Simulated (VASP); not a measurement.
Runs of VASP 6.6.1 on Mg2C. The structure is cubic, space group Fm-3m (No. 225). The conventional cell has a = 5.422 Å, b = 5.422 Å, c = 5.422 Å, α = 90.00°, β = 90.00°, γ = 90.00°. C (site symmetry m-3m) has 8 Mg at 2.35 Å within 3.1 Å. Mg (site symmetry -43m) has 4 C at 2.35 Å and 6 Mg at 2.71 Å within 3.1 Å. 

| level | potentials or basis | k mesh | cutoff (eV) | gap on the mesh (eV) | pressure (GPa) |
| --- | --- | --- | --- | --- | --- |
| PBE | VASP PAW PBE potentials, release 64 (C, Mg) | 4 × 4 × 4 | 600 | 0.69 | (a) |
| LDA | VASP PAW LDA potentials, release 64 (C, Mg) | 4 × 4 × 4 | 600 | 0.70 | -4.3 |
| PBE | VASP PAW PBE potentials, release 64 (C, Mg) | 8 × 8 × 8 | 600 | 0.74 | 1.8 |
| r2SCAN | VASP PAW PBE potentials, release 64 (C, Mg) | 4 × 4 × 4 | 660 | (b) | -0.7 |
| PBEsol | VASP PAW PBE potentials, release 64 (C, Mg) | 4 × 4 × 4 | 600 | 0.63 | -0.2 |

Alike in all rows: task single point; no spin polarisation; cell as given; smearing gaussian 0.01 eV.

Problem. Estimate the missing entries.

Solution. (a) 1.5; (b) 1.08.

Caveats: some runs use coarse meshes; the PAW data sets were made with another functional, which shifts forces and pressure a little (some runs).

A k mesh can miss the band edges.

Wall-clock times with 3 atoms in the input: LDA single point, 3.4 s; PBEsol single point, 4.8 s; PBE single point (2 runs), 4.8 to 9.1 s each; r2SCAN single point, 23 s. They ran on one MPI rank of Intel Xeon Platinum 8375C (Ice Lake). Launch command: `mpirun -np 1 vasp_std > vasp.out`. This isn't a like-for-like benchmark. The hosts were shared with other jobs.
